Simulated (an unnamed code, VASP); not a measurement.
**Two plane-wave programs on K2S**

Contents of POSCAR:

```
K2S
1.0
    0.0000000000      3.7027051400      3.7027051400
    3.7027051400      0.0000000000      3.7027051400
    3.7027051400      3.7027051400      0.0000000000
K S
2 1
Direct
    0.7500000000      0.7500000000      0.7500000000
    0.2500000000      0.2500000000      0.2500000000
    0.0000000000      0.0000000000      0.0000000000
```

INCAR.step1

```
  PREC = Accurate
  ENCUT = 440
  EDIFF = 1E-5
  ISMEAR = 0
  SIGMA = 0.01
  LREAL = F
  LASPH = T
  NELM = 120
  ALGO = Normal
  ISIF = 2
  LWAVE = T
  NBANDS = 19
  GGA = PE
  GGA_COMPAT = F
```

Contents of INCAR.step2:

```
  PREC = Accurate
  ENCUT = 440
  EDIFF = 1E-6
  ISMEAR = 0
  SIGMA = 0.01
  LREAL = F
  LASPH = T
  NELM = 120
  ALGO = Normal
  ISIF = 2
  LWAVE = F
  LCHARG = T
  METAGGA = R2SCAN
  LHFCALC = T
  AEXX = 0.25
  LMIXTAU = T
  PRECFOCK = Normal
  LELF = T
  LVHAR = T
  NBANDS = 19
  ISTART = 1
  GGA_COMPAT = F
```

The input KPOINTS:

```
regular mesh
0
Gamma
  4 4 4
```

Input for the unnamed code:

```yaml
crystal:
  lattice:
    - [0.0, 3.70270514, 3.70270514]
    - [3.70270514, 0.0, 3.70270514]
    - [3.70270514, 3.70270514, 0.0]
  atoms:
    - { symbol: K, position: [0.75, 0.75, 0.75] }
    - { symbol: K, position: [0.25, 0.25, 0.25] }
    - { symbol: S, position: [0.0, 0.0, 0.0] }
kpoints:
  mp_grid: { grid: [4, 4, 4] }
  band_path:
    path:
      - [0.0, 0.0, 0.0]
      - [0.5, 0.0, 0.5]
      - [0.625, 0.25, 0.625]
      - [0.375, 0.375, 0.75]
      - [0.5, 0.5, 0.5]
      - [0.5, 0.25, 0.75]
      - [0.0, 0.5, 0.5]
    npoints: 1
hamiltonian:
  xc: r2scan0
scf:
  occupations: { method: fixed }
  n_extra_bands: 4
output:
  forces: true
  stress: true
  eigenvalues: true
  write_density: true
  write_potential: true
  elf: true
  volumetric_format: npy
```

Alike in both runs: task single point; functional r2SCAN0; k mesh 4 × 4 × 4; no spin polarisation.

```csv
,VASP,unnamed code
version,VASP 6.6.1,unnamed code
potentials or method,"VASP PAW PBE potentials, release 64 (K_sv, S)","plane waves, PAW"
plane-wave cutoff (eV),440,500
occupations,"gaussian, width 0.01 eV",fixed
valence electrons in the cell,24,24
```

The unnamed code gave:

```
gap on the k mesh at the Fermi level (eV) : 4.17
pressure (GPa)                            : -0.1
```

What did VASP give for the same quantities?

gap on the k mesh at the Fermi level (eV): 4.19; pressure (GPa): -0.1.

VASP's potentials were made for PBE, not for r2SCAN0. The unnamed code's warnings: stress exchange threshold loose, stress scf threshold loose.

Run times:

|  | unnamed code | VASP |
| --- | --- | --- |
| wall time | 39 s | not given |
| run on | 2 threads | 1 core |
| processor | AMD EPYC 7R13 (Zen 3) | Intel Xeon Platinum 8375C (Ice Lake) |
| GPUs | 1 NVIDIA H100 GPU | none |
| launch command | not recorded | `mpirun -np 1 vasp_std > vasp.out` |

Each time is that of a single run on a host shared with other jobs, which can slow it. A time includes anything else that the run computed. The unnamed code was a development build. These times show the scale of the cost.
